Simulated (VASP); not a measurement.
# KCl2 (R-3m) in VASP: further runs

The runs below take KCl2 through relaxation of cell and atoms, single point, with PBE.

All numbers are computed with VASP 6.6.1; they aren't measurements. Logs are shortened: lines on timing, memory, paths and dates and some standing lists are left out, and cuts for length are marked.

## 1. The cell of the first run

It takes space group R-3m (No. 166, trigonal). The conventional cell has a = 5.263 Å, b = 5.263 Å, c = 13.778 Å, α = 90.00°, β = 90.00°, γ = 120.00°. Within 4.1 Å of K (site symmetry -3m) lie 8 Cl at 3.08 to 4.08 Å. Within 4.1 Å of Cl (site symmetry 3m) lie 4 K at 3.08 to 4.08 Å and 3 Cl at 3.20 Å.

The cell was generated, and may not be a known phase.

## 2. Relaxation of cell and atoms, PBE

INCAR reads:

```
ALGO = Normal ; EDIFF = 1E-6
EDIFFG = -0.04 ; ENCUT = 600
GGA = PE ; IBRION = 2
ISIF = 3 ; ISMEAR = 0
LASPH = True ; LCHARG = False
LREAL = False ; LWAVE = False
NELM = 60 ; NSW = 90
PREC = Accurate ; SIGMA = 0.1
```

KPOINTS reads:

```
k-points
0
Gamma
  6 6 6
```

POSCAR reads:

```
KCl2
1.0
    2.6313990100      1.5192389200      4.5926873800
   -2.6313990100      1.5192389200      4.5926873800
    0.0000000000     -3.0384778500      4.5926873800
K Cl
1 2
Direct
    0.5000000000      0.5000000000      0.5000000000
    0.7964385900      0.7964385900      0.7964385900
    0.2035614100      0.2035614100      0.2035614100
```

Potentials or basis: VASP PAW PBE potentials, release 64 (K_sv, Cl).

Run with:

```sh
$ cat potpaw_PBE.64/K_sv/POTCAR potpaw_PBE.64/Cl/POTCAR > POTCAR
$ mpirun -np 1 vasp_std > vasp.out
```

OUTCAR:

```text
EDIFF = 1E-6
   EDIFFG = -0.04
   ENCUT = 600
   GGA = PE
   IBRION = 2
   ISIF = 3
   ISMEAR = 0
   LASPH = True
   LREAL = False
   NELM = 60
   NSW = 90
   PREC = Accurate

 ion  position               nearest neighbor table
   1  0.500  0.500  0.500-   3 3.08   2 3.08   3 3.08   3 3.08   2 3.08   2 3.08
   2  0.796  0.796  0.796-   1 3.08   1 3.08   1 3.08
   3  0.204  0.204  0.204-   1 3.08   1 3.08   1 3.08

  LATTYP: Found a trigonal (rhomboedric) cell.
 ALAT       =     5.5068253119
 COS(alpha) =     0.5433317590

  Lattice vectors:

 A1 = (   2.6313990100,   1.5192389200,   4.5926873800)
 A2 = (  -2.6313990100,   1.5192389200,   4.5926873800)
 A3 = (   0.0000000000,  -3.0384778500,   4.5926873800)

Analysis of symmetry for initial positions (statically):
=====================================================================
 Subroutine PRICEL returns:
 Original cell was already a primitive cell.

 Routine SETGRP: Setting up the symmetry group for a
 trigonal (rhombohedral) supercell.

 Subroutine GETGRP returns: Found 12 space group operations
 (whereof 12 operations were pure point group operations)
 out of a pool of 12 trial point group operations.

The static configuration has the point symmetry D_3d.

Analysis of symmetry for dynamics (positions and initial velocities):
=====================================================================
 Subroutine PRICEL returns:
 Original cell was already a primitive cell.

 Routine SETGRP: Setting up the symmetry group for a
 trigonal (rhombohedral) supercell.

 Subroutine GETGRP returns: Found 12 space group operations
 (whereof 12 operations were pure point group operations)
 out of a pool of 12 trial point group operations.

The dynamic configuration has the point symmetry D_3d.

 Subroutine INISYM returns: Found 12 space group operations
 (whereof 12 operations are pure point group operations),
 and found     1 'primitive' translations

----------------------------------------------------------------------------------------

                                     Primitive cell

  volume of cell :     110.1618

  direct lattice vectors                    reciprocal lattice vectors
     2.631399010  1.519238920  4.592687380     0.190012992  0.109704053  0.072579147
    -2.631399010  1.519238920  4.592687380    -0.190012992  0.109704053  0.072579147
     0.000000000 -3.038477850  4.592687380     0.000000000 -0.219408105  0.072579147

  length of vectors
     5.506825312  5.506825312  5.506825312     0.231100950  0.231100950  0.231100950

  position of ions in fractional coordinates (direct lattice)
     0.500000000  0.500000000  0.500000000
     0.796438590  0.796438590  0.796438590
     0.203561410  0.203561410  0.203561410

  ion indices of the primitive-cell ions
   primitive index   ion index
                 1           1
                 2           2
                 3           3

----------------------------------------------------------------------------------------

 KPOINTS: k-points

Automatic generation of k-mesh.
 Grid dimensions read from file:
 generate k-points for:    6    6    6

 Generating k-lattice:

  Cartesian coordinates                     Fractional coordinates (reciprocal lattice)
     0.031668832  0.018284009  0.012096525     0.166666667 -0.000000000  0.000000000
    -0.031668832  0.018284009  0.012096525    -0.000000000  0.166666667  0.000000000
     0.000000000 -0.036568018  0.012096525     0.000000000  0.000000000  0.166666667

  Length of vectors
     0.038516825  0.038516825  0.038516825

  Shift w.r.t. Gamma in fractional coordinates (k-lattice)
     0.000000000  0.000000000  0.000000000

 Subroutine IBZKPT returns following result:
 ===========================================

 Found     32 irreducible k-points:

 Following reciprocal coordinates:
            Coordinates               Weight
  0.000000  0.000000  0.000000      1.000000
  0.166667 -0.000000  0.000000      6.000000
  0.333333 -0.000000  0.000000      6.000000
  0.500000 -0.000000 -0.000000      3.000000
  0.166667  0.166667  0.000000      6.000000
  0.333333  0.166667 -0.000000     12.000000
[... 16 lines left out ...]
  0.500000  0.500000  0.166667      6.000000
 -0.333333  0.500000  0.166667     12.000000
 [... further k-points ...]
   k-points           NKPTS =     32   k-points in BZ     NKDIM =     32   number of bands    NBANDS=     15
   number of dos      NEDOS =    301   number of ions     NIONS =      3
   total plane-waves  NPLWV = 110592
   dimension x,y,z NGX =    48 NGY =   48 NGZ =   48
   dimension x,y,z NGXF=    96 NGYF=   96 NGZF=   96
   ions per type =               1   2
   NGX,Y,Z   is equivalent  to a cutoff of  14.49, 14.49, 14.49 a.u.
   NGXF,Y,Z  is equivalent  to a cutoff of  28.98, 28.98, 28.98 a.u.
 SYSTEM =  unknown system
   PREC   = accura    normal or accurate (medium, high low for compatibility)
   ISTART =      0    job   : 0-new  1-cont  2-samecut
   ICHARG =      2    charge: 1-file 2-atom 10-const
   ISPIN  =      1    spin polarized calculation?
   LNONCOLLINEAR =      F non collinear calculations
   LSORBIT =      F    spin-orbit coupling
   LASPH  =      T    aspherical Exc in radial PAW
   ENCUT  =  600.0 eV  44.10 Ry    6.64 a.u.  11.00 11.00 11.00*2*pi/ulx,y,z
   NELM   =     60;   NELMIN=  2; NELMDL= -5     # of ELM steps
   EDIFF  = 0.1E-05   stopping-criterion for ELM
   LREAL  =      F    real-space projection
   EDIFFG = -.4E-01   stopping-criterion for IOM
   NSW    =     90    number of steps for IOM
   IBRION =      2    ionic relax: 0-MD 1-quasi-New 2-CG
   NFREE  =      1    steps in history (QN), initial steepest desc. (CG)
   ISIF   =      3    stress and relaxation
   ISYM   =      2    0-nonsym 1-usesym 2-fastsym
   POTIM  = 0.5000    time-step for ionic-motion
   TEBEG  =    0.0;   TEEND  =   0.0 temperature during run
   PSTRESS=    0.0 pullay stress
   NELECT =      23.0000    total number of electrons
   NUPDOWN=      -1.0000    fix difference up-down
   EMIN   =  10.00;   EMAX   =-10.00  energy-range for DOS
   EFERMI =   0.00;   METHOD = LEGACY
   ISMEAR =     0;   SIGMA  =   0.10  broadening in eV -4-tet -1-fermi 0-gaus
   EFERMI_NEDOS =   21; number of points for ismear=-14 and -15
   IALGO  =     38    algorithm
   IMIX   =      4    mixing-type and parameters
     AMIX     =   0.40;   BMIX     =  1.00
     AMIX_MAG =   1.60;   BMIX_MAG =  1.00
  volume/ion in A,a.u.               =      36.72       247.80
  Fermi-wavevector in a.u.,A,eV,Ry     =   0.971197  1.835295 12.833325  0.943223
  Thomas-Fermi vector in A             =   2.101394
   LORBIT       =      0    0 simple, 1 ext, 2 COOP (PROOUT), +10 PAW based schemes
   GGA     = PE    functional components
   LHFCALC =     F    Hartree Fock is set to
   AEXX    =    0.0000 exact exchange contribution
   IVDW    =     0    specifies the selected vdW correction
   LEPSILON=     F    determine dielectric tensor
   LRPA    =     F    only Hartree local field effects (RPA)
 conjugate gradient relaxation of ions
 non-spin polarized calculation
 Gauss-broadening in eV      SIGMA  =   0.10
  energy-cutoff  :      600.00
  volume of cell :      110.16
 maximum number of plane-waves:      3700
 NGX is ok and might be reduce to    48

--------------------------------------- Ionic step        1  -------------------------------------------

 number of electron      22.9999999 magnetization

 Free energy of the ion-electron system (eV)
  ---------------------------------------------------
  ext. energy  EPLUGINS =         0.00000000
  ---------------------------------------------------
  free energy    TOTEN  =        -7.47886717 eV

  energy without entropy =       -7.43255499  energy(sigma->0) =       -7.45571108

------------------------ aborting loop because EDIFF is reached ----------------------------------------

  FORCE on cell =-STRESS in cart. coord.  units (eV):
  Direction    XX          YY          ZZ          XY          YZ          ZX
  --------------------------------------------------------------------------------------
  -------------------------------------------------------------------------------------
  Total        1.2530447      1.2530447     -0.6013198      0.0000000      0.0000000      0.0000000
  in kB       18.2241061     18.2241061     -8.7455110      0.0000000      0.0000000      0.0000000
  external PRESSURE =       9.2342337 kB  Pullay stress =       0.0000000 kB
[... 92 lines left out ...]
  FREE ENERGIE OF THE ION-ELECTRON SYSTEM (eV)
  ---------------------------------------------------
  free  energy   TOTEN  =        -7.5389910043 eV

  energy  without entropy=       -7.4883109340  energy(sigma->0) =       -7.51365097

[... ionic steps 4 to 13 ...]

--------------------------------------- Ionic step       14  -------------------------------------------

 number of electron      22.9999999 magnetization

------------------------ aborting loop because EDIFF is reached ----------------------------------------
[... 69 lines left out ...]
--------------------------------------- Ionic step       16  -------------------------------------------

 number of electron      23.0000000 magnetization

 Free energy of the ion-electron system (eV)
  ---------------------------------------------------
  ext. energy  EPLUGINS =         0.00000000
  ---------------------------------------------------
  free energy    TOTEN  =        -7.71598422 eV

  energy without entropy =       -7.68561595  energy(sigma->0) =       -7.70080008

 E-fermi :  -1.6148     XC(G=0):  -7.5168

 val. band max:       -1.6153550634   @ k =  -0.1667   0.1667   0.0000
 cond. band min:      -1.6138276820   @ k =   0.3333   0.3333   0.0000
 fundamental gap:      0.0015273814
 Fermi energy:        -1.6147680558

 k-point     1 :       0.0000    0.0000    0.0000
  band No.  band energies     occupation
      1     -29.1706      2.00000
      2     -14.8036      2.00000
      3     -14.0390      2.00000
      4     -12.6706      2.00000
      5     -12.6706      2.00000
      6     -12.6360      2.00000
      7      -3.4146      2.00000
      8      -3.4146      2.00000
      9      -2.2732      2.00000
     10      -2.2406      2.00000
     11      -1.7139      1.83921
     12      -1.7139      1.83921
     13       4.0303      0.00000
     14       6.9074      0.00000
[... 401 lines left out ...]
      2     -14.5879      2.00000
      3     -14.3593      2.00000
      4     -12.6823      2.00000
      5     -12.6502      2.00000
      6     -12.5558      2.00000
      7      -3.6966      2.00000
      8      -3.1747      2.00000
      9      -2.6327      2.00000
     10      -2.3490      2.00000
     11      -1.9639      2.00000
     12      -1.5138      0.15343
     13       6.5896      0.00000
     14       6.7667      0.00000
     15       6.8244      0.00000

 [... further k-points ...]

------------------------ aborting loop because EDIFF is reached ----------------------------------------

  FORCE on cell =-STRESS in cart. coord.  units (eV):
  Direction    XX          YY          ZZ          XY          YZ          ZX
  --------------------------------------------------------------------------------------
  -------------------------------------------------------------------------------------
  Total       -0.0796724     -0.0796724     -0.0806396      0.0000000      0.0000000      0.0000000
  in kB       -1.3464722     -1.3464722     -1.3628190      0.0000000      0.0000000      0.0000000
  external PRESSURE =      -1.3519211 kB  Pullay stress =       0.0000000 kB
[... 18 lines left out ...]
  FREE ENERGIE OF THE ION-ELECTRON SYSTEM (eV)
  ---------------------------------------------------
  free  energy   TOTEN  =        -7.7159842162 eV

  energy  without entropy=       -7.6856159493  energy(sigma->0) =       -7.70080008

 reached required accuracy - stopping structural energy minimisation
```

Wall time 7.5 min (1 thread of Intel Xeon 6975P-C (Granite Rapids), shared host); peak memory 0.38 GiB.

What came out:

```
Free energy                           : -7.7160 eV
Relaxed volume                        : 31.60 Å³/atom
Relaxed cell                          : a = 4.776 Å, b = 4.776 Å, c = 4.776 Å, α = 71.31°, β = 71.31°, γ = 71.31°
Space group after relaxing (to 0.1 Å) : R-3m (No. 166)
Energy gained by relaxing             : 79.0 meV/atom
Ionic steps                           : 16
Pressure after relaxing               : -0.1 GPa
Band gap on the k mesh                : zero (an odd number of electrons rules out a gap without spin polarisation)
```

Forces in eV/Å, atoms in the order of the input:
```
K    0.000  0.000  0.000
Cl   0.000  0.000 -0.002
Cl   0.000  0.000  0.002
```

The path:
```csv
step,energy change (eV),largest force (eV/Å),pressure (GPa),volume (Å³)
1,0.0000,0.0176,0.92,110.16
2,-0.0421,0.0204,0.20,113.54
3,-0.0601,0.0442,-0.42,117.23
4,-0.0608,0.0471,-0.54,117.98
5,-0.0764,0.0460,-0.56,116.07
6,-0.1268,0.0444,-0.60,110.28
7,-0.2065,0.1139,-0.26,98.34
8,-0.2053,0.1548,-0.06,96.26
9,-0.2070,0.1267,-0.20,97.61
10,-0.2135,0.1249,0.13,95.17
11,-0.2144,0.1220,0.35,93.78
12,-0.2184,0.1136,0.33,93.69
13,-0.2281,0.0764,0.29,93.40
14,-0.2344,0.0254,0.25,92.82
15,-0.2348,0.0007,0.26,92.95
16,-0.2371,0.0024,-0.14,94.80
```

Final structure:
```cif
data_structure
_symmetry_space_group_name_H-M 'P 1'
_symmetry_Int_Tables_number 1
_cell_length_a 4.7755
_cell_length_b 4.7755
_cell_length_c 4.7755
_cell_angle_alpha 71.310
_cell_angle_beta 71.310
_cell_angle_gamma 71.310
_cell_volume 94.80
loop_
_atom_site_label
_atom_site_type_symbol
_atom_site_fract_x
_atom_site_fract_y
_atom_site_fract_z
_atom_site_occupancy
K1 K 0.50000 0.50000 0.50000 1
Cl1 Cl 0.81553 0.81553 0.81553 1
Cl2 Cl 0.18447 0.18447 0.18447 1
```

Levels at points of the mesh, in eV from the Fermi level:
```tsv
k point	band 10	band 11	band 12	band 13	band 14	band 15
(0.00, 0.00, 0.00)	-0.63	-0.10	-0.10	5.65	8.52	8.52
(0.50, 0.00, 0.00)	-0.76	-0.40	-0.07	7.22	8.03	8.03
(0.50, 0.50, 0.00)	-0.67	-0.30	0.03	7.97	8.27	8.37
(0.50, 0.50, 0.50)	-0.29	-0.24	-0.24	8.70	9.75	9.83
```

Caveat: an odd number of electrons without spin polarisation forces a metal; a magnetic or distorted state may lie lower.

## 3. Single point, PBE

This run uses another cell than the first one, of 31.19 Å³/atom.

INCAR reads:

```
SYSTEM = KCl2
  PREC = Accurate
  ENCUT = 520
  EDIFF = 1E-6
  ISMEAR = 0
  SIGMA = 0.1
  LREAL = .False.
  LASPH = .True.
  NELM = 60
  ALGO = Normal
  ISIF = 2
  LWAVE = .False.
  LCHARG = .True.
  GGA = PE
  LELF = .True.
  LVHAR = .True.
  NBANDS = 18
```

KPOINTS reads:

```
Automatic mesh
0
Gamma
  12 12 12
  0 0 0
```

POSCAR reads:

```
KCl2
1.0
    2.7764056661      1.6029585587      3.5037166354
   -2.7764056661      1.6029585587      3.5037166354
    0.0000000000     -3.2059171174      3.5037166354
K Cl
1 2
Direct
    0.5000000000      0.5000000000      0.5000000000
    0.8154374838      0.8154374838      0.8154374838
    0.1845625162      0.1845625162      0.1845625162
```

Potentials or basis: VASP PAW PBE potentials, release 64 (K_sv, Cl).

Run with:

```sh
$ cat potpaw_PBE.64/K_sv/POTCAR potpaw_PBE.64/Cl/POTCAR > POTCAR
$ mpirun -np 1 vasp_std > vasp.out
```

Run time: 93 s. Hardware: 1 thread of Intel Xeon 6975P-C (Granite Rapids), shared host; peak memory 0.41 GiB.

The run converged. Its results:

- Free energy: -7.7154 eV
- Pressure: 0.0 GPa
- Band gap on the k mesh: zero (an odd number of electrons rules out a gap without spin polarisation)

Forces in eV/Å, atoms in the order of the input:
```
K    0.000  0.000  0.000
Cl   0.000  0.000  0.002
Cl   0.000  0.000 -0.002
```

Levels at points of the mesh, in eV from the Fermi level:
| k point | band 10 | band 11 | band 12 | band 13 | band 14 | band 15 |
| --- | --- | --- | --- | --- | --- | --- |
| (0.00, 0.00, 0.00) | -0.62 | -0.10 | -0.10 | 5.69 | 8.52 | 8.52 |
| (0.50, 0.00, 0.00) | -0.77 | -0.40 | -0.07 | 7.21 | 8.08 | 8.10 |
| (0.50, 0.50, 0.00) | -0.67 | -0.30 | 0.03 | 7.98 | 8.30 | 8.40 |
| (0.50, 0.50, 0.50) | -0.29 | -0.24 | -0.24 | 8.76 | 9.78 | 9.78 |

Caveat: an odd number of electrons without spin polarisation forces a metal; a magnetic or distorted state may lie lower.

## 4. Relaxation of cell and atoms, PBE

This run uses another cell than the first one, of 31.37 Å³/atom.

INCAR reads:

```
SYSTEM = KCl2
ALGO = Normal
EDIFF = 1E-6
EDIFFG = -0.01
ENCUT = 600
GGA = PE
IBRION = 2
ISIF = 3
ISMEAR = 0
LASPH = .True.
LCHARG = .False.
LREAL = .False.
LWAVE = .False.
NELM = 60
NSW = 100
PREC = Accurate
SIGMA = 0.1
```

KPOINTS reads:

```
k-points
0
Gamma
  12 12 12
  0 0 0
```

POSCAR reads:

```
KCl2
1.0
    2.7839420047      1.6073096658      3.5051552141
   -2.7839420047      1.6073096658      3.5051552141
    0.0000000000     -3.2146193316      3.5051552141
K Cl
1 2
Direct
    0.5000000000      0.5000000000      0.5000000000
    0.8139247173      0.8139247173      0.8139247173
    0.1860752827      0.1860752827      0.1860752827
```

Run with:

```sh
$ cat potpaw_PBE.64/K_sv/POTCAR potpaw_PBE.64/Cl/POTCAR > POTCAR
$ mpirun -np 1 vasp_std > vasp.out
```

It took 5.8 min on 1 thread of Intel Xeon 6975P-C (Granite Rapids), shared host; peak memory 0.48 GiB.

It converged, with:

```
Free energy                           : -7.7158 eV
Relaxed volume                        : 31.33 Å³/atom
Relaxed cell                          : a = 4.760 Å, b = 4.760 Å, c = 4.760 Å, α = 71.40°, β = 71.40°, γ = 71.40°
Space group after relaxing (to 0.1 Å) : R-3m (No. 166)
Energy gained by relaxing             : 0.1 meV/atom
Ionic steps                           : 5
Pressure after relaxing               : 0.0 GPa
Largest force after relaxing          : 0.006 eV/Å
Band gap on the k mesh                : zero (an odd number of electrons rules out a gap without spin polarisation)
```

Forces in eV/Å, atoms in the order of the input:
```
K    0.000  0.000  0.000
Cl   0.000  0.000  0.006
Cl   0.000  0.000 -0.006
```

The path:
| step | energy change (eV) | largest force (eV/Å) | pressure (GPa) | volume (Å³) |
| --- | --- | --- | --- | --- |
| 1 | 0.0000 | 0.0203 | -0.04 | 94.11 |
| 2 | -0.0001 | 0.0194 | -0.02 | 93.99 |
| 3 | -0.0002 | 0.0167 | 0.04 | 93.71 |
| 4 | -0.0003 | 0.0141 | 0.03 | 93.78 |
| 5 | -0.0004 | 0.0063 | -0.01 | 93.99 |

Final structure:
```
CELL_PARAMETERS angstrom
2.77760 1.60365 3.51688
-2.77760 1.60365 3.51688
0.00000 -3.20730 3.51688
ATOMIC_POSITIONS crystal
K 0.50000 0.50000 0.50000
Cl 0.81497 0.81497 0.81497
Cl 0.18503 0.18503 0.18503
```

Levels at points of the mesh, in eV from the Fermi level:
```csv
k point,band 8,band 9,band 10,band 11,band 12,band 13,band 14,band 15
"(0.00, 0.00, 0.00)",-1.81,-0.67,-0.63,-0.10,-0.10,5.68,8.53,8.53
"(0.50, 0.00, 0.00)",-1.61,-0.90,-0.77,-0.40,-0.07,7.22,8.06,8.08
"(0.50, 0.50, 0.00)",-1.80,-0.96,-0.68,-0.29,0.03,7.98,8.30,8.39
"(0.50, 0.50, 0.50)",-1.88,-1.59,-0.29,-0.24,-0.24,8.75,9.77,9.77
```

Caveat: an odd number of electrons without spin polarisation forces a metal; a magnetic or distorted state may lie lower.

## 5. Summary

| task | cell | k mesh | cutoff (eV) | gap on the mesh (eV) | pressure (GPa) | relaxed volume (Å³/atom) |
| --- | --- | --- | --- | --- | --- | --- |
| relaxation of cell and atoms | relaxed from a = 5.507 Å, angles 57.1°, 3 atoms, atomic positions A | 6 × 6 × 6 | 600 | none | -0.1 | 31.60 |
| single point | a = 4.749 Å, angles 71.6°, 3 atoms, atomic positions B | 12 × 12 × 12 | 520 | none | 0.0 | - |
| relaxation of cell and atoms | relaxed from a = 4.756 Å, angles 71.7°, 3 atoms, atomic positions C | 12 × 12 × 12 | 600 | none | 0.0 | 31.33 |

Alike in all rows: level PBE; potentials or basis VASP PAW PBE potentials, release 64 (K_sv, Cl); no spin polarisation; smearing gaussian 0.1 eV.

Caveats: an odd number of electrons without spin polarisation forces a metal; a magnetic or distorted state may lie lower.

Absolute energies hang on the potentials; compare differences alone.
